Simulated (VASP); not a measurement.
# Si8Ni in VASP: single point with PBE

Aim: the single point of Si8Ni with PBE.

All numbers are computed with VASP 6.6.1; they aren't measurements. Logs are shortened: lines on timing, memory, paths and dates and some standing lists are left out, and cuts for length are marked.

## 1. The cell of the first run

The cell holds a slab with vacuum, 9 atoms: a = 3.840 Å, b = 5.431 Å, c = 27.680 Å, α = 90.00°, β = 90.00°, γ = 90.00°.

## 2. Single point, PBE, collinear spin, ferromagnetic start

Input file INCAR:

```
PREC     = Accurate       # precision mode
ENCUT    = 520            # plane-wave cutoff, eV
EDIFF    = 1E-6           # SCF threshold, eV
ISMEAR   = 0              # smearing method
SIGMA    = 0.1            # smearing width, eV
LREAL    = False          # projectors in reciprocal space
LASPH    = True           # aspherical terms in the spheres
NELM     = 150            # most SCF steps
ALGO     = Normal         # electronic algorithm
ISIF     = 2              # what is computed and relaxed
LWAVE    = False          # write WAVECAR
LCHARG   = False          # write CHGCAR
ISPIN    = 2              # spin polarisation
MAGMOM   = 0 0 0 0 0 0 0 0 2 # initial moments
LORBIT   = 11             # projections on sites
LMAXMIX  = 4              # l up to which the mixer works
LDIPOL   = True         
IDIPOL   = 3            
DIPOL    = 0.5 0.5 0.477
GGA      = PE             # functional
NBANDS   = 35             # bands
```

Input file KPOINTS:

```
regular mesh
0
Gamma
  7 5 1
```

Input file POSCAR:

```
Si8Ni
1.0
    3.8402545000      0.0000000000      0.0000000000
    0.0000000000      5.4309400000      0.0000000000
    0.0000000000      0.0000000000     27.6803818893
Si Ni
8 1
Direct
    0.5000000000      0.0000000000      0.3612666921
    0.0000000000      0.2500000000      0.3612666921
    0.0000000000      0.5000000000      0.4306344957
    0.5000000000      0.7500000000      0.4306344957
    0.5000000000     -0.0333184114      0.5062640297
    0.0000000000      0.2448108896      0.4999757331
    0.0000000000      0.5452323613      0.5660258470
    0.5000000000      0.7882658161      0.5856134276
    0.5000000000      0.3387365505      0.5476293194
```

Potentials or basis: VASP PAW PBE potentials, release 64 (Si, Ni).

Started as:

```
cat potpaw_PBE.64/Si/POTCAR potpaw_PBE.64/Ni/POTCAR > POTCAR
mpirun -np 1 vasp_std > vasp.out
```

OUTCAR:

```text
PREC = Accurate
   ENCUT = 520
   EDIFF = 1E-6
   ISMEAR = 0
   LREAL = False
   LASPH = True
   NELM = 150
   ISIF = 2
   ISPIN = 2
   LORBIT = 11
   GGA = PE

 ion  position               nearest neighbor table
   1  0.500  0.000  0.361-   2 2.35   2 2.35   4 2.35
   2  0.000  0.250  0.361-   1 2.35   1 2.35   3 2.35
   3  0.000  0.500  0.431-   4 2.35   4 2.35   2 2.35   6 2.37
   4  0.500  0.750  0.431-   3 2.35   3 2.35   1 2.35   5 2.40
   5  0.500  0.967  0.506-   9 2.32   8 2.40   4 2.40   6 2.45   6 2.45
   6  0.000  0.245  0.500-   3 2.37   9 2.38   9 2.38   5 2.45   5 2.45   7 2.45
   7  0.000  0.545  0.566-   9 2.28   9 2.28   8 2.39   8 2.39   6 2.45
   8  0.500  0.788  0.586-   7 2.39   7 2.39   5 2.40   9 2.66
   9  0.500  0.339  0.548-   7 2.28   7 2.28   5 2.32   6 2.38   6 2.38   8 2.66

  LATTYP: Found a simple orthorhombic cell.
 ALAT       =     3.8402545000
 B/A-ratio  =     1.4142135632
 C/A-ratio  =     7.2079550689

  Lattice vectors:

 A1 = (   3.8402545000,   0.0000000000,   0.0000000000)
 A2 = (   0.0000000000,   5.4309400000,   0.0000000000)
 A3 = (   0.0000000000,   0.0000000000,  27.6803818893)

Analysis of symmetry for initial positions (statically):
=====================================================================
 Subroutine PRICEL returns:
 Original cell was already a primitive cell.

 Routine SETGRP: Setting up the symmetry group for a
 simple orthorhombic supercell.

 Subroutine GETGRP returns: Found  2 space group operations
 (whereof  2 operations were pure point group operations)
 out of a pool of  8 trial point group operations.

The static configuration has the point symmetry C_1h.

Analysis of symmetry for dynamics (positions and initial velocities):
=====================================================================
 Subroutine PRICEL returns:
 Original cell was already a primitive cell.

 Routine SETGRP: Setting up the symmetry group for a
 simple orthorhombic supercell.

 Subroutine GETGRP returns: Found  2 space group operations
 (whereof  2 operations were pure point group operations)
 out of a pool of  8 trial point group operations.

The dynamic configuration has the point symmetry C_1h.

Analysis of structural, dynamic, and magnetic symmetry:
=====================================================================
 Subroutine PRICEL returns:
 Original cell was already a primitive cell.

 Routine SETGRP: Setting up the symmetry group for a
 simple orthorhombic supercell.

 Subroutine GETGRP returns: Found  2 space group operations
 (whereof  2 operations were pure point group operations)
 out of a pool of  8 trial point group operations.

The overall configuration has the point symmetry C_1h.

 Subroutine INISYM returns: Found  2 space group operations
 (whereof  2 operations are pure point group operations),
 and found     1 'primitive' translations

----------------------------------------------------------------------------------------

                                     Primitive cell

  volume of cell :     577.3074

  direct lattice vectors                    reciprocal lattice vectors
     3.840254500  0.000000000  0.000000000     0.260399408  0.000000000  0.000000000
     0.000000000  5.430940000  0.000000000     0.000000000  0.184130187  0.000000000
     0.000000000  0.000000000 27.680381889     0.000000000  0.000000000  0.036126669

  length of vectors
     3.840254500  5.430940000 27.680381889     0.260399408  0.184130187  0.036126669

  position of ions in fractional coordinates (direct lattice)
     0.500000000  0.000000000  0.361266692
     0.000000000  0.250000000  0.361266692
     0.000000000  0.500000000  0.430634496
     0.500000000  0.750000000  0.430634496
     0.500000000  0.966681589  0.506264030
     0.000000000  0.244810890  0.499975733
     0.000000000  0.545232361  0.566025847
     0.500000000  0.788265816  0.585613428
[... 62 lines left out ...]
 SYSTEM =  unknown system
   PREC   = accura    normal or accurate (medium, high low for compatibility)
   ISTART =      0    job   : 0-new  1-cont  2-samecut
   ICHARG =      2    charge: 1-file 2-atom 10-const
   ISPIN  =      2    spin polarized calculation?
   LNONCOLLINEAR =      F non collinear calculations
   LSORBIT =      F    spin-orbit coupling
   LASPH  =      T    aspherical Exc in radial PAW
   ENCUT  =  520.0 eV  38.22 Ry    6.18 a.u.   7.14 10.10 51.47*2*pi/ulx,y,z
   NELM   =    150;   NELMIN=  2; NELMDL= -5     # of ELM steps
   EDIFF  = 0.1E-05   stopping-criterion for ELM
   LREAL  =      F    real-space projection
   EDIFFG = 0.1E-04   stopping-criterion for IOM
   NSW    =      0    number of steps for IOM
   IBRION =     -1    ionic relax: 0-MD 1-quasi-New 2-CG
   NFREE  =      0    steps in history (QN), initial steepest desc. (CG)
   ISIF   =      2    stress and relaxation
   ISYM   =      2    0-nonsym 1-usesym 2-fastsym
   POTIM  = 0.5000    time-step for ionic-motion
   TEBEG  =    0.0;   TEEND  =   0.0 temperature during run
   PSTRESS=    0.0 pullay stress
   NELECT =      42.0000    total number of electrons
   NUPDOWN=      -1.0000    fix difference up-down
   EMIN   =  10.00;   EMAX   =-10.00  energy-range for DOS
   EFERMI =   0.00;   METHOD = LEGACY
   ISMEAR =     0;   SIGMA  =   0.10  broadening in eV -4-tet -1-fermi 0-gaus
   EFERMI_NEDOS =   21; number of points for ismear=-14 and -15
   IALGO  =     38    algorithm
   IMIX   =      4    mixing-type and parameters
     AMIX     =   0.40;   BMIX     =  1.00
     AMIX_MAG =   1.60;   BMIX_MAG =  1.00
  volume/ion in A,a.u.               =      64.15       432.87
  Fermi-wavevector in a.u.,A,eV,Ry     =   0.683422  1.291480  6.354812  0.467066
  Thomas-Fermi vector in A             =   1.762781
   LORBIT       =     11    0 simple, 1 ext, 2 COOP (PROOUT), +10 PAW based schemes
   GGA     = PE    functional components
   LHFCALC =     F    Hartree Fock is set to
   AEXX    =    0.0000 exact exchange contribution
   IVDW    =     0    specifies the selected vdW correction
   LEPSILON=     F    determine dielectric tensor
   LRPA    =     F    only Hartree local field effects (RPA)
 spin polarized calculation
 Gauss-broadening in eV      SIGMA  =   0.10
  energy-cutoff  :      520.00
  volume of cell :      577.31
 maximum number of plane-waves:     15589
 NGX is ok and might be reduce to    30

 dipolmoment           0.000000      0.000000      0.219458 electrons x Angstroem

 number of electron      42.0000001 magnetization       0.1043485

 dipolmoment           0.000000      0.000000     -0.009499 electrons x Angstroem

 Free energy of the ion-electron system (eV)
  ---------------------------------------------------
  ext. energy  EPLUGINS =         0.00000000
  ---------------------------------------------------
  free energy    TOTEN  =       -45.01663897 eV

  energy without entropy =      -44.99944389  energy(sigma->0) =      -45.00804143

 E-fermi :  -1.5276     XC(G=0):  -3.4202

 val. band max:       -1.5507811897   @ k =   0.4286   0.0000   0.0000
 cond. band min:      -1.5181223200   @ k =   0.2857   0.2000   0.0000
 fundamental gap:      0.0326588697
 Fermi energy:        -1.5275915354

 spin component 1

 k-point     1 :       0.0000    0.0000    0.0000
  band No.  band energies     occupation
      1     -13.4436      1.00000
      2     -12.2731      1.00000
      3     -10.7124      1.00000
      4      -9.7708      1.00000
      5      -9.3118      1.00000
      6      -7.9413      1.00000
[... 421 lines left out ...]
     32       3.0790      0.00000
     33       3.3995      0.00000
 Fermi energy:        -1.5275915354

 spin component 2

 k-point     1 :       0.0000    0.0000    0.0000
  band No.  band energies     occupation
      1     -13.4334      1.00000
      2     -12.2600      1.00000
      3     -10.7011      1.00000
      4      -9.7683      1.00000
      5      -9.2963      1.00000
      6      -7.9224      1.00000
[... 421 lines left out ...]
     32       3.0379      0.00000
     33       3.4380      0.00000
 [bands above 33 left out]

------------------------ aborting loop because EDIFF is reached ----------------------------------------

 vacuum level on the upper side and lower side of the slab       (xc-potential included)        -0.109        -0.017

  FORCE on cell =-STRESS in cart. coord.  units (eV):
  Direction    XX          YY          ZZ          XY          YZ          ZX
  --------------------------------------------------------------------------------------
  -------------------------------------------------------------------------------------
  Total       -1.0178494     -1.9812932     -0.5240570      0.0000000      0.0697958      0.0000000
  in kB       -2.8247956     -5.4986015     -1.4543937      0.0000000      0.1937015      0.0000000
  external PRESSURE =      -3.2592636 kB  Pullay stress =       0.0000000 kB

 VOLUME and BASIS-vectors are now :
 -----------------------------------------------------------------------------
  energy-cutoff  :      520.00
  volume of cell :      577.31
      direct lattice vectors                 reciprocal lattice vectors
     3.840254500  0.000000000  0.000000000     0.260399408  0.000000000  0.000000000
     0.000000000  5.430940000  0.000000000     0.000000000  0.184130187  0.000000000
     0.000000000  0.000000000 27.680381889     0.000000000  0.000000000  0.036126669

 POSITION                                       TOTAL-FORCE (eV/Angst)
 -----------------------------------------------------------------------------------
      1.92013      0.00000     10.00000         0.000000      0.487544      0.175428
      0.00000      1.35773     10.00000         0.000000     -0.521577      0.017892
      0.00000      2.71547     11.92013         0.000000     -0.062580     -0.111475
      1.92013      4.07320     11.92013         0.000000      0.100025     -0.037301
      1.92013      5.24999     14.01358         0.000000      0.010887     -0.073191
      0.00000      1.32955     13.83952         0.000000     -0.020249      0.049044
      0.00000      2.96112     15.66781         0.000000     -0.041834     -0.048927
      1.92013      4.28102     16.21000         0.000000      0.022214      0.012794
      1.92013      1.83966     15.15859         0.000000      0.025570      0.015735
 -----------------------------------------------------------------------------------
    total drift:                                0.000000     -0.000009      0.000041

  FREE ENERGIE OF THE ION-ELECTRON SYSTEM (eV)
  ---------------------------------------------------
  free  energy   TOTEN  =       -45.0166389707 eV

  energy  without entropy=      -44.9994438851  energy(sigma->0) =      -45.00804143

 vacuum level on the upper side and lower side of the slab         3.067         3.158

 total charge

# of ion       s       p       d       tot
------------------------------------------
    1        0.791   0.846   0.000   1.636
    2        0.796   0.841   0.000   1.637
    3        0.770   0.903   0.000   1.673
    4        0.769   0.894   0.000   1.662
    5        0.768   0.864   0.000   1.632
    6        0.751   0.896   0.000   1.647
    7        0.774   0.854   0.000   1.629
    8        0.846   0.764   0.000   1.610
    9        0.470   0.489   8.500   9.459
--------------------------------------------------
tot          6.735   7.350   8.500  22.585

 magnetization (x)

# of ion       s       p       d       tot
------------------------------------------
    1        0.026   0.129   0.000   0.155
    2       -0.023  -0.120   0.000  -0.143
    3        0.003   0.010   0.000   0.013
    4       -0.002  -0.005   0.000  -0.007
    5        0.005   0.013   0.000   0.018
    6       -0.003  -0.009   0.000  -0.012
    7        0.000   0.010   0.000   0.010
    8       -0.000   0.009   0.000   0.009
    9        0.000   0.003  -0.029  -0.025
--------------------------------------------------
tot          0.007   0.039  -0.029   0.017
```

Run time: 25 min. Hardware: 1 thread of Intel Xeon Platinum 8488C (Sapphire Rapids), shared host; peak memory 0.95 GiB.

Results:

* Free energy: -45.0166 eV
* Largest force: 0.522 eV/Å
* Net moment: 0.10 μB per cell
* Site moments: Si +0.15, -0.14, +0.01, -0.01, +0.02 (each value once); Ni -0.03 μB
* Valence electrons inside the program's atomic spheres: Si 1.64, 1.67, 1.66, 1.63, 1.65, 1.61 (each value once); Ni 9.46

Forces in eV/Å, atoms in the order of the input:
```
Si   0.000  0.488  0.175
Si   0.000 -0.522  0.018
Si   0.000 -0.063 -0.111
Si   0.000  0.100 -0.037
Si   0.000  0.011 -0.073
Si   0.000 -0.020  0.049
Si   0.000 -0.042 -0.049
Si   0.000  0.022  0.013
Ni   0.000  0.026  0.016
```
